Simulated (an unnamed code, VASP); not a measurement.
Two plane-wave programs on BaTiO3

```
CELL_PARAMETERS angstrom
4.05243 0.00000 0.00000
0.00000 4.05243 0.00000
0.00000 0.00000 4.07087
ATOMIC_POSITIONS crystal
Ba 0.00000 0.00000 0.00000
Ti 0.50000 0.50000 0.50000
O 0.50000 0.50000 0.00000
O 0.50000 0.00000 0.50000
O 0.00000 0.50000 0.50000
```

Change from the starting cell: volume scaled by 1.04, PAW files.

Alike in both runs: task electric field gradients; functional PBE; k mesh 7 × 7 × 7; occupations fermi-dirac, width 0.03 eV; no spin polarisation.

|  | VASP | unnamed code |
| --- | --- | --- |
| version | VASP 6.6.1 | unnamed code |
| potentials or method | VASP PAW PBE potentials, release 64 (Ba_sv, Ti_sv, O_h) | PAW with the unnamed code's default frozen-core files, scalar-relativistic |
| plane-wave cutoff (eV) | 1000 | 420 |
| valence electrons in the cell | 40 | 40 |

```tsv
	VASP	unnamed code	unnamed code less VASP
gap on the k mesh at the Fermi level (eV)	1.72	1.78	+0.056
size of Vzz on the site where it differs most (V/Å²)	27.9	28.6	+0.79
```

Spin-orbit coupling is off throughout.

Run times:

|  | VASP | unnamed code |
| --- | --- | --- |
| wall time | not given | 6.4 s |
| run on | 1 core | 2 threads |
| processor | Intel Xeon Platinum 8259CL (Skylake/Cascade Lake) | Arm Neoverse N1 |
| launch command | `mpirun -np 1 vasp_std > vasp.out` | `dft run input.yaml --threads 2 --pin off --max-ram 6144MiB --backend cpu --events-out ev --progress --plain --runs-dir out` |

Each time is that of a single run on a host shared with other jobs, which can slow it. A run may also have computed things that aren't shown. The unnamed code was a development build. These times show the scale of the cost.
